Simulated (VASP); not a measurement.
# Ta4HC in VASP: relaxation of the atoms with PBEsol

Aim: the relaxation of the atoms of Ta4HC with PBEsol.

Program: VASP 6.6.1. These are calculated values, not measurements. Logs are shortened: lines on timing, memory, paths and dates and some standing lists are left out, and cuts for length are marked.

## (1) The cell of the first run

The cell holds a slab with vacuum, 6 atoms: a = 2.841 Å, b = 2.841 Å, c = 27.059 Å, α = 90.00°, β = 90.00°, γ = 109.47°.

## (2) Relaxation of the atoms, PBEsol

INCAR reads:

```
ALGO     = Normal         # electronic algorithm
DIPOL    = 0.5 0.5 0.521
EDIFF    = 1E-6           # SCF threshold, eV
EDIFFG   = -0.03          # ionic threshold
ENCUT    = 520            # plane-wave cutoff, eV
GGA      = PS             # functional
IBRION   = 2              # ionic algorithm
IDIPOL   = 3            
ISIF     = 2              # what is computed and relaxed
ISMEAR   = 0              # smearing method
KPAR     = 4            
LASPH    = True           # aspherical terms in the spheres
LCHARG   = False          # write CHGCAR
LDIPOL   = True         
LREAL    = False          # projectors in reciprocal space
LWAVE    = False          # write WAVECAR
NELM     = 100            # most SCF steps
NSW      = 90             # ionic steps
PREC     = Accurate       # precision mode
SIGMA    = 0.1            # smearing width, eV
```

KPOINTS reads:

```
k-points
0
Gamma
  11 11 1
```

POSCAR reads:

```
Ta4HC
1.0
    2.8410132459      0.0000000000      0.0000000000
   -0.9470044153      2.6785329755      0.0000000000
    0.0000000000      0.0000000000     27.0590328048
Ta C H
4 1 1
Selective dynamics
Direct
    0.5000000000      0.5000000000      0.3141280053  F F F
    0.0000000000      0.0000000000      0.3998545580  F F F
    0.5000000000      0.5000000000      0.4852833980  T T T
    0.0000000000      0.0000000000      0.5672564200  T T T
    0.0000000000      0.0000000000      0.6581687604  T T T
    0.0000000000      0.0000000000      0.6988206199  T T T
```

Potentials or basis: VASP PAW PBE potentials, release 64 (Ta_pv, C, H).

The run is started by

```sh
cat potpaw_PBE.64/Ta_pv/POTCAR potpaw_PBE.64/C/POTCAR potpaw_PBE.64/H/POTCAR > POTCAR
mpirun -np 4 vasp_std > vasp.out
```

OUTCAR:

```text
EDIFF = 1E-6
   EDIFFG = -0.03
   ENCUT = 520
   GGA = PS
   IBRION = 2
   ISIF = 2
   ISMEAR = 0
   LASPH = True
   LREAL = False
   NELM = 100
   NSW = 90
   PREC = Accurate

 ion  position               nearest neighbor table
   1  0.500  0.500  0.314-   2 2.84   2 2.84   2 3.28   2 3.28
   2  0.000  0.000  0.400-   3 2.83   3 2.83   1 2.84   1 2.84   3 3.27   3 3.27   1 3.28   1 3.28

   3  0.500  0.500  0.485-   4 2.76   4 2.76   2 2.83   2 2.83   4 3.21   4 3.21   2 3.27   2 3.27

   4  0.000  0.000  0.567-   5 2.46   3 2.76   3 2.76   3 3.21   3 3.21
   5  0.000  0.000  0.658-   6 1.10   4 2.46
   6  0.000  0.000  0.699-   5 1.10

  LATTYP: Found a base centered orthorhombic cell.
 ALAT       =     3.2805195246
 B/A-ratio  =     1.4142135624
 C/A-ratio  =     8.2483986460

  Lattice vectors:

 A1 = (   2.8410132459,   0.0000000000,   0.0000000000)
 A2 = (  -0.9470044153,   2.6785329755,   0.0000000000)
 A3 = (   0.0000000000,   0.0000000000,  27.0590328048)

Analysis of symmetry for initial positions (statically):
=====================================================================
 Subroutine PRICEL returns:
 Original cell was already a primitive cell.

 Routine SETGRP: Setting up the symmetry group for a
 base centered orthorhombic supercell.

 Subroutine GETGRP returns: Found  4 space group operations
 (whereof  4 operations were pure point group operations)
 out of a pool of  8 trial point group operations.

The static configuration has the point symmetry C_2v.

Analysis of symmetry for dynamics (positions and initial velocities):
=====================================================================
 Subroutine PRICEL returns:
 Original cell was already a primitive cell.

 Routine SETGRP: Setting up the symmetry group for a
 base centered orthorhombic supercell.

 Subroutine GETGRP returns: Found  4 space group operations
 (whereof  4 operations were pure point group operations)
 out of a pool of  8 trial point group operations.

The dynamic configuration has the point symmetry C_2v.

Analysis of constrained symmetry for selective dynamics:
=====================================================================
 Subroutine PRICEL returns:
 Original cell was already a primitive cell.

 Routine SETGRP: Setting up the symmetry group for a
 base centered orthorhombic supercell.

 Subroutine GETGRP returns: Found  4 space group operations
 (whereof  4 operations were pure point group operations)
 out of a pool of  8 trial point group operations.

The constrained configuration has the point symmetry C_2v.

 Subroutine INISYM returns: Found  4 space group operations
 (whereof  4 operations are pure point group operations),
 and found     1 'primitive' translations

----------------------------------------------------------------------------------------

                                     Primitive cell

  volume of cell :     205.9124

  direct lattice vectors                    reciprocal lattice vectors
     2.841013246  0.000000000  0.000000000     0.351987095  0.124446231  0.000000000
    -0.947004415  2.678532976  0.000000000     0.000000000  0.373338693  0.000000000
     0.000000000  0.000000000 27.059032805     0.000000000  0.000000000  0.036956236

  length of vectors
     2.841013246  2.841013246 27.059032805     0.373338693  0.373338693  0.036956236

  position of ions in fractional coordinates (direct lattice)
     0.500000000  0.500000000  0.314128005
     0.000000000  0.000000000  0.399854558
     0.500000000  0.500000000  0.485283398
     0.000000000  0.000000000  0.567256420
     0.000000000  0.000000000  0.658168760
     0.000000000  0.000000000  0.698820620

  ion indices of the primitive-cell ions
   primitive index   ion index
                 1           1
                 2           2
                 3           3
                 4           4
                 5           5
                 6           6

----------------------------------------------------------------------------------------

 KPOINTS: k-points

Automatic generation of k-mesh.
 Grid dimensions read from file:
 generate k-points for:   11   11    1

 Generating k-lattice:

  Cartesian coordinates                     Fractional coordinates (reciprocal lattice)
     0.031998827  0.011313294  0.000000000     0.090909091  0.000000000  0.000000000
     0.000000000  0.033939881  0.000000000     0.000000000  0.090909091  0.000000000
     0.000000000  0.000000000  0.036956236     0.000000000  0.000000000  1.000000000

  Length of vectors
     0.033939881  0.033939881  0.036956236

  Shift w.r.t. Gamma in fractional coordinates (k-lattice)
     0.000000000  0.000000000  0.000000000

 Subroutine IBZKPT returns following result:
 ===========================================

 Found     36 irreducible k-points:

 Following reciprocal coordinates:
            Coordinates               Weight
  0.000000  0.000000  0.000000      1.000000
  0.090909 -0.000000  0.000000      4.000000
  0.181818 -0.000000  0.000000      4.000000
  0.272727 -0.000000  0.000000      4.000000
  0.363636 -0.000000  0.000000      4.000000
  0.454545 -0.000000  0.000000      4.000000
[... 16 lines left out ...]
 -0.272727  0.181818  0.000000      4.000000
 -0.181818  0.181818  0.000000      2.000000
 [... further k-points ...]
   k-points           NKPTS =     36   k-points in BZ     NKDIM =     36   number of bands    NBANDS=     29
   number of dos      NEDOS =    301   number of ions     NIONS =      6
   total plane-waves  NPLWV = 120960
   dimension x,y,z NGX =    24 NGY =   24 NGZ =  210
   dimension x,y,z NGXF=    48 NGYF=   48 NGZF=  420
   ions per type =               4   1   1
   NGX,Y,Z   is equivalent  to a cutoff of  14.04, 14.04, 12.90 a.u.
   NGXF,Y,Z  is equivalent  to a cutoff of  28.09, 28.09, 25.80 a.u.
 SYSTEM =  unknown system
   PREC   = accura    normal or accurate (medium, high low for compatibility)
   ISTART =      0    job   : 0-new  1-cont  2-samecut
   ICHARG =      2    charge: 1-file 2-atom 10-const
   ISPIN  =      1    spin polarized calculation?
   LNONCOLLINEAR =      F non collinear calculations
   LSORBIT =      F    spin-orbit coupling
   LASPH  =      T    aspherical Exc in radial PAW
   ENCUT  =  520.0 eV  38.22 Ry    6.18 a.u.   5.28  5.28 50.31*2*pi/ulx,y,z
   NELM   =    100;   NELMIN=  2; NELMDL= -5     # of ELM steps
   EDIFF  = 0.1E-05   stopping-criterion for ELM
   LREAL  =      F    real-space projection
   EDIFFG = -.3E-01   stopping-criterion for IOM
   NSW    =     90    number of steps for IOM
   IBRION =      2    ionic relax: 0-MD 1-quasi-New 2-CG
   NFREE  =      1    steps in history (QN), initial steepest desc. (CG)
   ISIF   =      2    stress and relaxation
   ISYM   =      2    0-nonsym 1-usesym 2-fastsym
   POTIM  = 0.5000    time-step for ionic-motion
   TEBEG  =    0.0;   TEEND  =   0.0 temperature during run
   PSTRESS=    0.0 pullay stress
   NELECT =      49.0000    total number of electrons
   NUPDOWN=      -1.0000    fix difference up-down
   EMIN   =  10.00;   EMAX   =-10.00  energy-range for DOS
   EFERMI =   0.00;   METHOD = LEGACY
   ISMEAR =     0;   SIGMA  =   0.10  broadening in eV -4-tet -1-fermi 0-gaus
   EFERMI_NEDOS =   21; number of points for ismear=-14 and -15
   IALGO  =     38    algorithm
   IMIX   =      4    mixing-type and parameters
     AMIX     =   0.40;   BMIX     =  1.00
     AMIX_MAG =   1.60;   BMIX_MAG =  1.00
  volume/ion in A,a.u.               =      34.32       231.59
  Fermi-wavevector in a.u.,A,eV,Ry     =   1.014486  1.917100 14.002866  1.029182
  Thomas-Fermi vector in A             =   2.147716
   LORBIT       =      0    0 simple, 1 ext, 2 COOP (PROOUT), +10 PAW based schemes
   GGA     = PS    functional components
   LHFCALC =     F    Hartree Fock is set to
   AEXX    =    0.0000 exact exchange contribution
   IVDW    =     0    specifies the selected vdW correction
   LEPSILON=     F    determine dielectric tensor
   LRPA    =     F    only Hartree local field effects (RPA)
 conjugate gradient relaxation of ions
 non-spin polarized calculation
 Gauss-broadening in eV      SIGMA  =   0.10
  energy-cutoff  :      520.00
  volume of cell :      205.91
 maximum number of plane-waves:      5582
 NGX is ok and might be reduce to    24

--------------------------------------- Ionic step        1  -------------------------------------------

 number of electron      49.0000007 magnetization

 Free energy of the ion-electron system (eV)
  ---------------------------------------------------
  ext. energy  EPLUGINS =         0.00000000
  ---------------------------------------------------
  free energy    TOTEN  =       -57.48315065 eV

  energy without entropy =      -57.45609246  energy(sigma->0) =      -57.46962156

------------------------ aborting loop because EDIFF is reached ----------------------------------------

  FORCE on cell =-STRESS in cart. coord.  units (eV):
  Direction    XX          YY          ZZ          XY          YZ          ZX
  --------------------------------------------------------------------------------------
  -------------------------------------------------------------------------------------
  Total       -3.6270370     -3.2589099     -7.3694307      0.5206102      0.0000000      0.0000000
  in kB      -28.2214964    -25.3571486    -57.3405689      4.0507995      0.0000000      0.0000000
  external PRESSURE =     -36.9730713 kB  Pullay stress =       0.0000000 kB
[... 101 lines left out ...]
  FREE ENERGIE OF THE ION-ELECTRON SYSTEM (eV)
  ---------------------------------------------------
  free  energy   TOTEN  =       -58.1632590609 eV

  energy  without entropy=      -58.1388479705  energy(sigma->0) =      -58.15105352

 dipolmoment           0.000000      0.000000      0.034451 electrons x Angstroem

[... ionic steps 4 to 30 ...]

--------------------------------------- Ionic step       31  -------------------------------------------

 number of electron      49.0000005 magnetization

------------------------ aborting loop because EDIFF is reached ----------------------------------------

  FORCE on cell =-STRESS in cart. coord.  units (eV):
  Direction    XX          YY          ZZ          XY          YZ          ZX
  --------------------------------------------------------------------------------------
  -------------------------------------------------------------------------------------
  Total       -3.2580839     -3.2578940     -0.9048567      0.0002685      0.0000000      0.0000000
  in kB      -25.3507211    -25.3492438     -7.0405710      0.0020892      0.0000000      0.0000000
  external PRESSURE =     -19.2468453 kB  Pullay stress =       0.0000000 kB
[... 65 lines left out ...]
  energy  without entropy=      -58.7011466562  energy(sigma->0) =      -58.71386992

--------------------------------------- Ionic step       33  -------------------------------------------

 number of electron      49.0000005 magnetization

 dipolmoment           0.000000      0.000000     -0.065050 electrons x Angstroem

 Free energy of the ion-electron system (eV)
  ---------------------------------------------------
  ext. energy  EPLUGINS =         0.00000000
  ---------------------------------------------------
  free energy    TOTEN  =       -58.72662612 eV

  energy without entropy =      -58.70116245  energy(sigma->0) =      -58.71389429

 E-fermi :  -0.2994     XC(G=0):  -5.8244

 val. band max:       -0.3120544962   @ k =   0.3636  -0.0000   0.0000
 cond. band min:      -0.2959531071   @ k =  -0.2727   0.1818   0.0000
 fundamental gap:      0.0161013891
 Fermi energy:        -0.2994018910

 k-point     1 :       0.0000    0.0000    0.0000
  band No.  band energies     occupation
      1     -34.5928      2.00000
      2     -34.3271      2.00000
      3     -33.9419      2.00000
      4     -33.8910      2.00000
      5     -33.6592      2.00000
      6     -33.6423      2.00000
[... 757 lines left out ...]
     28       0.7520      0.00000
     29       0.9821      0.00000

 [... further k-points ...]

------------------------ aborting loop because EDIFF is reached ----------------------------------------

 vacuum level on the upper side and lower side of the slab       (xc-potential included)        -0.781         0.738

  FORCE on cell =-STRESS in cart. coord.  units (eV):
  Direction    XX          YY          ZZ          XY          YZ          ZX
  --------------------------------------------------------------------------------------
  -------------------------------------------------------------------------------------
  Total       -3.2608158     -3.2583581     -0.9179575      0.0034757      0.0000000      0.0000000
  in kB      -25.3719779    -25.3528552     -7.1425060      0.0270437      0.0000000      0.0000000
  external PRESSURE =     -19.2891130 kB  Pullay stress =       0.0000000 kB

 VOLUME and BASIS-vectors are now :
 -----------------------------------------------------------------------------
  energy-cutoff  :      520.00
  volume of cell :      205.91
      direct lattice vectors                 reciprocal lattice vectors
     2.841013246  0.000000000  0.000000000     0.351987095  0.124446231  0.000000000
    -0.947004415  2.678532976  0.000000000     0.000000000  0.373338693  0.000000000
     0.000000000  0.000000000 27.059032805     0.000000000  0.000000000  0.036956236
[... 12 lines left out ...]
  FREE ENERGIE OF THE ION-ELECTRON SYSTEM (eV)
  ---------------------------------------------------
  free  energy   TOTEN  =       -58.7266261236 eV

  energy  without entropy=      -58.7011624529  energy(sigma->0) =      -58.71389429

 reached required accuracy - stopping structural energy minimisation

 vacuum level on the upper side and lower side of the slab         3.065         4.618
```

It took 27 min on 4 MPI ranks of Intel Xeon Platinum 8375C at 2.90GHz (Ice Lake), shared host; peak memory 0.49 GiB.

What came out:

```yaml
Free_energy: -58.7266 eV
Energy_gained_by_relaxing: 207.2 meV/atom
Ionic_steps: 33
Band_gap_on_the_k_mesh: zero (an odd number of electrons rules out a gap without spin polarisation)
```

The path:
```tsv
step	energy change (eV)	largest force on free atoms (eV/Å)	pressure (GPa)
1	0.0000	3.6954	-3.70
2	-0.6800	3.5398	-4.84
3	-0.6801	3.5093	-4.85
4	-0.9365	4.4201	-2.59
5	-0.9966	3.2028	-3.51
6	-0.4597	10.5717	-1.87
7	-1.1715	0.6695	-3.26
8	-1.1717	0.6729	-3.28
9	-1.1717	0.6715	-3.27
10	-1.1926	0.4160	-3.38
11	-1.2042	0.4065	-3.49
12	-1.2115	0.5263	-3.23
13	-1.2117	0.4984	-3.27
14	-1.2161	0.1870	-3.04
15	-1.2162	0.1809	-3.06
16	-1.2179	0.1464	-3.04
17	-1.2225	0.2092	-2.96
18	-1.2293	0.3529	-2.81
19	-1.2328	0.6265	-2.47
20	-1.2334	0.5921	-2.46
21	-1.2349	0.5234	-2.41
22	-1.2373	0.4567	-2.32
23	-1.2388	0.3441	-2.13
24	-1.2388	0.3466	-2.16
25	-1.2399	0.3058	-2.13
26	-1.2421	0.1830	-2.05
27	-1.2432	0.0978	-1.88
28	-1.2434	0.0396	-1.93
29	-1.2434	0.0379	-1.92
30	-1.2434	0.0334	-1.92
31	-1.2434	0.0496	-1.92
32	-1.2434	0.0432	-1.93
33	-1.2435	0.0249	-1.93
```

Final structure:
```
Ta C H
1.0
     2.84101    0.00000    0.00000
    -0.94700    2.67853    0.00000
     0.00000    0.00000   27.05903
Ta C H
4 1 1
Cartesian
  0.9470 1.3393 8.5000
  0.0000 0.0000 10.8197
  0.9470 1.3393 13.1228
  0.0000 0.0000 15.4912
  0.0000 0.0000 17.4631
  0.0000 0.0000 18.5657
```

Caveat: the PAW data sets were made with another functional, which shifts forces and pressure a little; spin-orbit coupling is left out, which moves the levels of the heavy elements.
